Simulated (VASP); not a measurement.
# Cr (Pm-3n) in VASP: notebook

Cr is run at these levels: PBEsol; tasks: relaxation of cell and atoms, single point.

Program: VASP 6.6.1. These are calculated values, not measurements. Logs are shortened: lines on timing, memory, paths and dates and some standing lists are left out, and cuts for length are marked.

### Step 1. The cell of the first run

It takes space group Pm-3n (No. 223, cubic). Conventional cell: a = 4.734 Å, b = 4.734 Å, c = 4.734 Å, α = 90.00°, β = 90.00°, γ = 90.00°. Cr (site symmetry m-3) has 12 Cr at 2.65 Å within 3.5 Å. Within 3.1 Å of Cr (site symmetry -4m2) lie 14 Cr at 2.37 to 2.90 Å.

### Step 2. Relaxation of cell and atoms, PBEsol

The input, INCAR:

```
SYSTEM = Cr
ALGO = Fast
EDIFF = 1E-7
EDIFFG = -0.04
ENCUT = 600
GGA = PS
IBRION = 2
ISIF = 3
ISMEAR = 0
LASPH = .True.
LCHARG = .False.
LREAL = .False.
LWAVE = .False.
NELM = 80
NSW = 90
PREC = Accurate
SIGMA = 0.1
```

The input, KPOINTS:

```
k-points
0
Gamma
  4 4 4
  0 0 0
```

The input, POSCAR:

```
Cr
1.0
    4.7339433259      0.0000000000      0.0000000000
    0.0000000000      4.7339433259      0.0000000000
    0.0000000000      0.0000000000      4.7339433259
Cr
8
Direct
    0.5000000000      0.5000000000      0.5000000000
    0.0000000000      0.0000000000      0.0000000000
    0.2500000000      0.0000000000      0.5000000000
    0.5000000000      0.2500000000      0.0000000000
    0.5000000000      0.7500000000      0.0000000000
    0.7500000000      0.0000000000      0.5000000000
    0.0000000000      0.5000000000      0.7500000000
    0.0000000000      0.5000000000      0.2500000000
```

Potentials or basis: VASP PAW PBE potentials, release 64 (Cr_pv).

The run is started by

```
$ cat potpaw_PBE.64/Cr_pv/POTCAR > POTCAR
$ mpirun -np 1 vasp_std > vasp.out
```

OUTCAR:

```text
SYSTEM = Cr
   EDIFF = 1E-7
   EDIFFG = -0.04
   ENCUT = 600
   GGA = PS
   IBRION = 2
   ISIF = 3
   ISMEAR = 0
   LASPH = .True.
   LREAL = .False.
   NELM = 80
   NSW = 90
   PREC = Accurate

 ion  position               nearest neighbor table
   1  0.500  0.500  0.500-   3 2.65   4 2.65   5 2.65   6 2.65   7 2.65   8 2.65   4 2.65   5 2.65
                             3 2.65   6 2.65   7 2.65   8 2.65
   2  0.000  0.000  0.000-   3 2.65   4 2.65   5 2.65   6 2.65   7 2.65   8 2.65   3 2.65   6 2.65
                             7 2.65   8 2.65   4 2.65   5 2.65
   3  0.250  0.000  0.500-   6 2.37   6 2.37   1 2.65   2 2.65   1 2.65   2 2.65   8 2.90   5 2.90
                             4 2.90   5 2.90   4 2.90   7 2.90   8 2.90   7 2.90
   4  0.500  0.250  0.000-   5 2.37   5 2.37   1 2.65   1 2.65   2 2.65   2 2.65   8 2.90   3 2.90
                             3 2.90   6 2.90   6 2.90   7 2.90   7 2.90   8 2.90
   5  0.500  0.750  0.000-   4 2.37   4 2.37   1 2.65   1 2.65   2 2.65   2 2.65   8 2.90   3 2.90
                             3 2.90   6 2.90   6 2.90   7 2.90   7 2.90   8 2.90
   6  0.750  0.000  0.500-   3 2.37   3 2.37   1 2.65   2 2.65   1 2.65   2 2.65   8 2.90   4 2.90
                             4 2.90   5 2.90   5 2.90   7 2.90   8 2.90   7 2.90
   7  0.000  0.500  0.750-   8 2.37   8 2.37   1 2.65   2 2.65   2 2.65   1 2.65   3 2.90   4 2.90
                             5 2.90   3 2.90   6 2.90   6 2.90   4 2.90   5 2.90
   8  0.000  0.500  0.250-   7 2.37   7 2.37   1 2.65   2 2.65   2 2.65   1 2.65   3 2.90   4 2.90
                             5 2.90   3 2.90   6 2.90   6 2.90   4 2.90   5 2.90

  LATTYP: Found a simple cubic cell.
 ALAT       =     4.7339433259

  Lattice vectors:

 A1 = (   4.7339433259,   0.0000000000,   0.0000000000)
 A2 = (   0.0000000000,   4.7339433259,   0.0000000000)
 A3 = (   0.0000000000,   0.0000000000,   4.7339433259)

Analysis of symmetry for initial positions (statically):
=====================================================================
 Subroutine PRICEL returns:
 Original cell was already a primitive cell.

 Routine SETGRP: Setting up the symmetry group for a
 simple cubic supercell.

 Subroutine GETGRP returns: Found 48 space group operations
 (whereof 24 operations were pure point group operations)
 out of a pool of 48 trial point group operations.

The static configuration has the point symmetry T_h .
 The point group associated with its full space group is O_h .

Analysis of symmetry for dynamics (positions and initial velocities):
=====================================================================
 Subroutine PRICEL returns:
 Original cell was already a primitive cell.

 Routine SETGRP: Setting up the symmetry group for a
 simple cubic supercell.

 Subroutine GETGRP returns: Found 48 space group operations
 (whereof 24 operations were pure point group operations)
 out of a pool of 48 trial point group operations.

The dynamic configuration has the point symmetry T_h .
 The point group associated with its full space group is O_h .

 Subroutine INISYM returns: Found 48 space group operations
 (whereof 24 operations are pure point group operations),
 and found     1 'primitive' translations

----------------------------------------------------------------------------------------

                                     Primitive cell

  volume of cell :     106.0887

  direct lattice vectors                    reciprocal lattice vectors
     4.733943326  0.000000000  0.000000000     0.211240383  0.000000000  0.000000000
     0.000000000  4.733943326  0.000000000     0.000000000  0.211240383  0.000000000
     0.000000000  0.000000000  4.733943326     0.000000000  0.000000000  0.211240383

  length of vectors
     4.733943326  4.733943326  4.733943326     0.211240383  0.211240383  0.211240383

  position of ions in fractional coordinates (direct lattice)
     0.500000000  0.500000000  0.500000000
     0.000000000  0.000000000  0.000000000
     0.250000000  0.000000000  0.500000000
     0.500000000  0.250000000  0.000000000
     0.500000000  0.750000000  0.000000000
     0.750000000  0.000000000  0.500000000
     0.000000000  0.500000000  0.750000000
     0.000000000  0.500000000  0.250000000

  ion indices of the primitive-cell ions
   primitive index   ion index
                 1           1
                 2           2
                 3           3
                 4           4
                 5           5
                 6           6
                 7           7
                 8           8

----------------------------------------------------------------------------------------

 KPOINTS: k-points

Automatic generation of k-mesh.
 Grid dimensions read from file:
 generate k-points for:    4    4    4

 Generating k-lattice:

  Cartesian coordinates                     Fractional coordinates (reciprocal lattice)
     0.052810096  0.000000000  0.000000000     0.250000000  0.000000000  0.000000000
     0.000000000  0.052810096  0.000000000     0.000000000  0.250000000  0.000000000
     0.000000000  0.000000000  0.052810096     0.000000000  0.000000000  0.250000000

  Length of vectors
     0.052810096  0.052810096  0.052810096

  Shift w.r.t. Gamma in fractional coordinates (k-lattice)
     0.000000000  0.000000000  0.000000000

 Subroutine IBZKPT returns following result:
 ===========================================

 Found     10 irreducible k-points:

 Following reciprocal coordinates:
            Coordinates               Weight
  0.000000  0.000000  0.000000      1.000000
  0.250000  0.000000  0.000000      6.000000
  0.500000  0.000000  0.000000      3.000000
  0.250000  0.250000  0.000000     12.000000
  0.500000  0.250000  0.000000     12.000000
  0.500000  0.500000  0.000000      3.000000
  0.250000  0.250000  0.250000      8.000000
  0.500000  0.250000  0.250000     12.000000
  0.500000  0.500000  0.250000      6.000000
  0.500000  0.500000  0.500000      1.000000
   k-points           NKPTS =     10   k-points in BZ     NKDIM =     10   number of bands    NBANDS=     57
   number of dos      NEDOS =    301   number of ions     NIONS =      8
   total plane-waves  NPLWV =  64000
   dimension x,y,z NGX =    40 NGY =   40 NGZ =   40
   dimension x,y,z NGXF=    80 NGYF=   80 NGZF=   80
   ions per type =               8
   NGX,Y,Z   is equivalent  to a cutoff of  14.05, 14.05, 14.05 a.u.
   NGXF,Y,Z  is equivalent  to a cutoff of  28.09, 28.09, 28.09 a.u.
 SYSTEM =  Cr
   PREC   = accura    normal or accurate (medium, high low for compatibility)
   ISTART =      0    job   : 0-new  1-cont  2-samecut
   ICHARG =      2    charge: 1-file 2-atom 10-const
   ISPIN  =      1    spin polarized calculation?
   LNONCOLLINEAR =      F non collinear calculations
   LSORBIT =      F    spin-orbit coupling
   LASPH  =      T    aspherical Exc in radial PAW
   ENCUT  =  600.0 eV  44.10 Ry    6.64 a.u.   9.45  9.45  9.45*2*pi/ulx,y,z
   NELM   =     80;   NELMIN=  2; NELMDL= -5     # of ELM steps
   EDIFF  = 0.1E-06   stopping-criterion for ELM
   LREAL  =      F    real-space projection
   EDIFFG = -.4E-01   stopping-criterion for IOM
   NSW    =     90    number of steps for IOM
   IBRION =      2    ionic relax: 0-MD 1-quasi-New 2-CG
   NFREE  =      1    steps in history (QN), initial steepest desc. (CG)
   ISIF   =      3    stress and relaxation
   ISYM   =      2    0-nonsym 1-usesym 2-fastsym
   POTIM  = 0.5000    time-step for ionic-motion
   TEBEG  =    0.0;   TEEND  =   0.0 temperature during run
   PSTRESS=    0.0 pullay stress
   NELECT =      96.0000    total number of electrons
   NUPDOWN=      -1.0000    fix difference up-down
   EMIN   =  10.00;   EMAX   =-10.00  energy-range for DOS
   EFERMI =   0.00;   METHOD = LEGACY
   ISMEAR =     0;   SIGMA  =   0.10  broadening in eV -4-tet -1-fermi 0-gaus
   EFERMI_NEDOS =   21; number of points for ismear=-14 and -15
   IALGO  =     68    algorithm
   IMIX   =      4    mixing-type and parameters
     AMIX     =   0.40;   BMIX     =  1.00
     AMIX_MAG =   1.60;   BMIX_MAG =  1.00
  volume/ion in A,a.u.               =      13.26        89.49
  Fermi-wavevector in a.u.,A,eV,Ry     =   1.583466  2.992318 34.114784  2.507366
  Thomas-Fermi vector in A             =   2.683233
   LORBIT       =      0    0 simple, 1 ext, 2 COOP (PROOUT), +10 PAW based schemes
   GGA     = PS    functional components
   LHFCALC =     F    Hartree Fock is set to
   AEXX    =    0.0000 exact exchange contribution
   IVDW    =     0    specifies the selected vdW correction
   LEPSILON=     F    determine dielectric tensor
   LRPA    =     F    only Hartree local field effects (RPA)
 conjugate gradient relaxation of ions
 non-spin polarized calculation
 RMM-DIIS sequential band-by-band and
 Gauss-broadening in eV      SIGMA  =   0.10
  energy-cutoff  :      600.00
  volume of cell :      106.09
 maximum number of plane-waves:      3575
 NGX is ok and might be reduce to    40

--------------------------------------- Ionic step        1  -------------------------------------------

 number of electron      95.9999960 magnetization

 Free energy of the ion-electron system (eV)
  ---------------------------------------------------
  ext. energy  EPLUGINS =         0.00000000
  ---------------------------------------------------
  free energy    TOTEN  =       -79.59913787 eV

  energy without entropy =      -79.57250565  energy(sigma->0) =      -79.58582176

 E-fermi :   8.8515     XC(G=0): -13.0308

 val. band max:        8.7182365080   @ k =   0.5000   0.2500   0.0000
 cond. band min:       8.8861012626   @ k =   0.5000   0.5000   0.0000
 fundamental gap:      0.1678647546
 Fermi energy:         8.8515386201

 k-point     1 :       0.0000    0.0000    0.0000
  band No.  band energies     occupation
      1     -34.5263      2.00000
      2     -34.5263      2.00000
      3     -34.4556      2.00000
      4     -34.2959      2.00000
      5     -34.2959      2.00000
      6     -34.2959      2.00000
[... 754 lines left out ...]
  energy  without entropy=      -81.4012359102  energy(sigma->0) =      -81.41097592

--------------------------------------- Ionic step        5  -------------------------------------------

 number of electron      95.9999969 magnetization

 Free energy of the ion-electron system (eV)
  ---------------------------------------------------
  ext. energy  EPLUGINS =         0.00000000
  ---------------------------------------------------
  free energy    TOTEN  =       -81.42145039 eV

  energy without entropy =      -81.40206353  energy(sigma->0) =      -81.41175696

 E-fermi :  11.0415     XC(G=0): -13.9669

 val. band max:       11.0396892732   @ k =   0.2500   0.0000   0.0000
 cond. band min:      11.0610079799   @ k =   0.2500   0.0000   0.0000
 fundamental gap:      0.0213187067
 Fermi energy:        11.0414532642

 k-point     1 :       0.0000    0.0000    0.0000
  band No.  band energies     occupation
      1     -32.6209      2.00000
      2     -32.6209      2.00000
      3     -32.4949      2.00000
      4     -32.2441      2.00000
      5     -32.2441      2.00000
      6     -32.2441      2.00000
[... 624 lines left out ...]
  FREE ENERGIE OF THE ION-ELECTRON SYSTEM (eV)
  ---------------------------------------------------
  free  energy   TOTEN  =       -81.4214503911 eV

  energy  without entropy=      -81.4020635259  energy(sigma->0) =      -81.41175696

 reached required accuracy - stopping structural energy minimisation
```

Wall time 4.2 min (1 thread of Intel Xeon 6975P-C (Granite Rapids), shared host); peak memory 0.28 GiB.

Results:

```
Free energy                           : -81.4215 eV
Relaxed volume                        : 11.27 Å³/atom
Relaxed cell                          : a = 4.484 Å, b = 4.484 Å, c = 4.484 Å, α = 90.00°, β = 90.00°, γ = 90.00°
Space group after relaxing (to 0.1 Å) : Pm-3n (No. 223)
Energy gained by relaxing             : 227.8 meV/atom
Ionic steps                           : 5
Pressure after relaxing               : 0.1 GPa
Band gap on the k mesh                : zero (bands 48 and 49 overlap by 0.53 eV)
```

The path:
| step | energy change (eV) | largest force (eV/Å) | pressure (GPa) | volume (Å³) |
| --- | --- | --- | --- | --- |
| 1 | 0.0000 | 0.0000 | -31.74 | 106.09 |
| 2 | 3.7892 | 0.0000 | 113.55 | 70.64 |
| 3 | -1.8119 | 0.0000 | -3.16 | 91.23 |
| 4 | -1.8216 | 0.0000 | -0.85 | 90.46 |
| 5 | -1.8223 | 0.0000 | 0.05 | 90.16 |

Final structure:
```xyz
8
Lattice="4.4841 0.0000 0.0000 0.0000 4.4841 0.0000 0.0000 0.0000 4.4841" Properties=species:S:1:pos:R:3 pbc="T T T"
Cr    2.2420    2.2420    2.2420
Cr    0.0000    0.0000    0.0000
Cr    1.1210    0.0000    2.2420
Cr    2.2420    1.1210    0.0000
Cr    2.2420    3.3631    0.0000
Cr    3.3631    0.0000    2.2420
Cr    0.0000    2.2420    3.3631
Cr    0.0000    2.2420    1.1210
```

Caveat: the volume moved by over 15 % at a fixed basis, so the end points are rough; the PAW data sets were made with another functional, which shifts forces and pressure a little; the run has no spin polarisation.

### Step 3. Single point, PBEsol, collinear spin, ferromagnetic start

The input, INCAR:

```
PREC = Accurate ; ENCUT = 520
EDIFF = 1E-7 ; ISMEAR = 0
SIGMA = 0.1 ; LREAL = F
LASPH = T ; NELM = 150
ALGO = Normal ; ISIF = 2
LWAVE = F ; LCHARG = F
ISPIN = 2 ; MAGMOM = 3 3 3 3 3 3 3 3
LORBIT = 11 ; LMAXMIX = 4
GGA = PS ; NBANDS = 62
```

The input, KPOINTS:

```
Automatic mesh
0
Gamma
  4 4 4
```

POSCAR is that of step 2.

Potentials or basis: VASP PAW PBE potentials, release 64 (Cr_pv).

The run is started by

```
$ cat potpaw_PBE.64/Cr_pv/POTCAR > POTCAR
$ mpirun -np 1 vasp_std > vasp.out
```

OUTCAR:

```text
PREC = Accurate
   ENCUT = 520
   EDIFF = 1E-7
   ISMEAR = 0
   LREAL = F
   LASPH = T
   NELM = 150
   ISIF = 2
   ISPIN = 2
   LORBIT = 11
   GGA = PS

 ion  position               nearest neighbor table
   1  0.500  0.500  0.500-   3 2.65   4 2.65   5 2.65   6 2.65   7 2.65   8 2.65   4 2.65   5 2.65
                             3 2.65   6 2.65   7 2.65   8 2.65
   2  0.000  0.000  0.000-   3 2.65   4 2.65   5 2.65   6 2.65   7 2.65   8 2.65   3 2.65   6 2.65
                             7 2.65   8 2.65   4 2.65   5 2.65
   3  0.250  0.000  0.500-   6 2.37   6 2.37   1 2.65   2 2.65   1 2.65   2 2.65   8 2.90   5 2.90
                             4 2.90   5 2.90   4 2.90   7 2.90   8 2.90   7 2.90
   4  0.500  0.250  0.000-   5 2.37   5 2.37   1 2.65   1 2.65   2 2.65   2 2.65   8 2.90   3 2.90
                             3 2.90   6 2.90   6 2.90   7 2.90   7 2.90   8 2.90
   5  0.500  0.750  0.000-   4 2.37   4 2.37   1 2.65   1 2.65   2 2.65   2 2.65   8 2.90   3 2.90
                             3 2.90   6 2.90   6 2.90   7 2.90   7 2.90   8 2.90
   6  0.750  0.000  0.500-   3 2.37   3 2.37   1 2.65   2 2.65   1 2.65   2 2.65   8 2.90   4 2.90
                             4 2.90   5 2.90   5 2.90   7 2.90   8 2.90   7 2.90
   7  0.000  0.500  0.750-   8 2.37   8 2.37   1 2.65   2 2.65   2 2.65   1 2.65   3 2.90   4 2.90
                             5 2.90   3 2.90   6 2.90   6 2.90   4 2.90   5 2.90
   8  0.000  0.500  0.250-   7 2.37   7 2.37   1 2.65   2 2.65   2 2.65   1 2.65   3 2.90   4 2.90
                             5 2.90   3 2.90   6 2.90   6 2.90   4 2.90   5 2.90

  LATTYP: Found a simple cubic cell.
 ALAT       =     4.7339433259

[... 1487 lines left out ...]
     0.000000000  0.000000000  4.733943326     0.000000000  0.000000000  0.211240383

 POSITION                                       TOTAL-FORCE (eV/Angst)
 -----------------------------------------------------------------------------------
      2.36697      2.36697      2.36697         0.000000      0.000000      0.000000
      0.00000      0.00000      0.00000         0.000000      0.000000      0.000000
      1.18349      0.00000      2.36697        -0.000000     -0.000000     -0.000000
      2.36697      1.18349      0.00000         0.000000      0.000000      0.000000
      2.36697      3.55046      0.00000        -0.000000     -0.000000     -0.000000
      3.55046      0.00000      2.36697         0.000000      0.000000      0.000000
      0.00000      2.36697      3.55046        -0.000000     -0.000000     -0.000000
      0.00000      2.36697      1.18349        -0.000000     -0.000000      0.000000
 -----------------------------------------------------------------------------------
    total drift:                                0.000000      0.000000     -0.000000

  FREE ENERGIE OF THE ION-ELECTRON SYSTEM (eV)
  ---------------------------------------------------
  free  energy   TOTEN  =       -79.6002415559 eV

  energy  without entropy=      -79.5736071113  energy(sigma->0) =      -79.58692433

 total charge

# of ion       s       p       d       tot
------------------------------------------
    1        0.401   6.343   4.080  10.825
    2        0.401   6.343   4.080  10.825
    3        0.390   6.324   4.091  10.805
    4        0.390   6.324   4.091  10.805
    5        0.390   6.324   4.091  10.805
    6        0.390   6.324   4.091  10.805
    7        0.390   6.324   4.091  10.805
    8        0.390   6.324   4.091  10.805
--------------------------------------------------
tot          3.145  50.632  32.706  86.483

 magnetization (x)

# of ion       s       p       d       tot
------------------------------------------
    1        0.000   0.000   0.000   0.000
    2        0.000   0.000   0.000   0.000
    3       -0.000  -0.000  -0.000  -0.000
    4       -0.000  -0.000  -0.000  -0.000
    5       -0.000  -0.000  -0.000  -0.000
    6       -0.000  -0.000  -0.000  -0.000
    7       -0.000  -0.000  -0.000  -0.000
    8       -0.000  -0.000  -0.000  -0.000
--------------------------------------------------
tot         -0.000  -0.000  -0.000  -0.000
```

Run time: 89 s. Hardware: 1 thread of Intel Xeon 6975P-C (Granite Rapids), shared host; peak memory 0.28 GiB.

Results:

```
Free energy                                           : -79.6002 eV
Pressure                                              : -31.7 GPa
Band gap on the k mesh                                : zero (filled and empty bands overlap)
Net moment                                            : 0.00 μB per cell
Valence electrons inside the program's atomic spheres : Cr 10.82, 10.80 (each value once)
```

Levels at points of the mesh, in eV from the Fermi level:
Spin up:
| k point | band 44 | band 45 | band 46 | band 47 | band 48 | band 49 | band 50 | band 51 | band 52 | band 53 |
| --- | --- | --- | --- | --- | --- | --- | --- | --- | --- | --- |
| (0.00, 0.00, 0.00) | -1.33 | -0.90 | -0.90 | -0.25 | -0.25 | -0.25 | 0.67 | 0.67 | 0.67 | 0.73 |
| (0.50, 0.00, 0.00) | -0.86 | -0.67 | -0.67 | -0.53 | -0.53 | 0.28 | 0.28 | 0.28 | 0.28 | 0.50 |
| (0.50, 0.50, 0.00) | -0.94 | -0.66 | -0.43 | -0.43 | 0.03 | 0.03 | 0.04 | 0.18 | 0.48 | 0.76 |
| (0.50, 0.50, 0.50) | -0.94 | -0.94 | -0.94 | -0.94 | -0.94 | 0.59 | 0.59 | 0.59 | 0.59 | 0.59 |
Spin down:
```
           k point  band 45  band 46  band 47  band 48  band 49  band 50  band 51  band 52
(0.00, 0.00, 0.00)    -0.90    -0.90    -0.25    -0.25    -0.25     0.67     0.67     0.67
(0.50, 0.00, 0.00)    -0.67    -0.67    -0.53    -0.53     0.28     0.28     0.28     0.28
(0.50, 0.50, 0.00)    -0.66    -0.43    -0.43     0.03     0.03     0.04     0.18     0.48
(0.50, 0.50, 0.50)    -0.94    -0.94    -0.94    -0.94     0.59     0.59     0.59     0.59
```

Caveat: the cell stands under tension; the moments typed at the start vanished in this run; the PAW data sets were made with another functional, which shifts forces and pressure a little.

The gap in the log of VASP goes by the Fermi energy; the results here count the filled bands.